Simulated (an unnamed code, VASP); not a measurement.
One calculation of GaP, two programs

Contents of INCAR:

```
SYSTEM = GaP
  PREC = Accurate
  ENCUT = 400
  EDIFF = 1E-6
  ISMEAR = 0
  SIGMA = 0.05
  LREAL = .FALSE.
  LASPH = .TRUE.
  NELM = 120
  ALGO = Normal
  ISIF = 2
  LWAVE = .FALSE.
  LCHARG = .FALSE.
  LDIPOL = .TRUE.
  IDIPOL = 3
  DIPOL = 0.5 0.5 0.381
  GGA = PE
  IVDW = 12
  NBANDS = 26
  GGA_COMPAT = .FALSE.
  NELMDL = -8
```

File KPOINTS:

```
Automatic mesh
0
G
  9 9 1
  0 0 0
```

The input POSCAR:

```
GaP
1.0
    3.8810980839      0.0000000000      0.0000000000
   -1.9405490420      3.3611295353      0.0000000000
    0.0000000000      0.0000000000     18.2908070583
Ga P
2 2
Direct
    0.3333333333      0.6666666667      0.2676428390
    0.0000000000      1.0000000000      0.5166971052
    0.6666666667      0.3333333333      0.2460252293
    0.3333333333      0.6666666667      0.4950794954
```

Input for the unnamed code:

```yaml
crystal:
  lattice:
    - [3.8810980839, 0.0, 0.0]
    - [-1.940549042, 3.3611295353, 0.0]
    - [0.0, 0.0, 18.2908070583]
  atoms:
    - { symbol: Ga, position: [0.3333333333, 0.6666666667, 0.267642839] }
    - { symbol: P, position: [0.6666666667, 0.3333333333, 0.2460252293] }
    - { symbol: Ga, position: [0.0, 1.0, 0.5166971052] }
    - { symbol: P, position: [0.3333333333, 0.6666666667, 0.4950794954] }
basis:
  ecutwfc: 420
kpoints:
  mp_grid: { grid: [9, 9, 1] }
hamiltonian:
  xc: pbe
  dispersion: d3bj
scf:
  occupations: { method: gaussian, width: 0.05 }
output:
  forces: true
  eigenvalues: true
efield:
  axis: 3
  dipole_correction: true
  ramp_width: 0.04
```

Alike in both runs: task single point; functional PBE; dispersion D3(BJ); k mesh 9 × 9 × 1; occupations gaussian, width 0.05 eV; no spin polarisation.

```csv
,VASP,unnamed code
version,VASP 6.6.1,unnamed code
potentials or method,"VASP PAW PBE potentials, release 64 (Ga_d, P), cutoff 400 eV","scalar-relativistic, plane waves, PAW"
valence electrons in the cell,36,36
```

The unnamed code gave:

| Quantity | Value |
| --- | --- |
| gap on the k mesh at the Fermi level (eV) | 0.84 |
| least direct gap on the mesh (eV) | 1.24 |
| rms of the force components (eV/Å) | 0.045 |

Problem. Estimate VASP's values.

Solution. gap on the k mesh at the Fermi level (eV): 0.85; least direct gap on the mesh (eV): 1.25; rms of the force components (eV/Å): 0.046.

Time and hardware:

- unnamed code: 2 s of wall time on 4 threads of an Arm Neoverse V1, started by `dft run input.yaml --threads 4 --pin off --max-ram 12288MiB --backend cpu --events-out ev --progress --plain --runs-dir out`.

Each run was timed once on a host shared with other jobs, which can slow it. A time includes anything else that the run computed. The unnamed code was a development build.
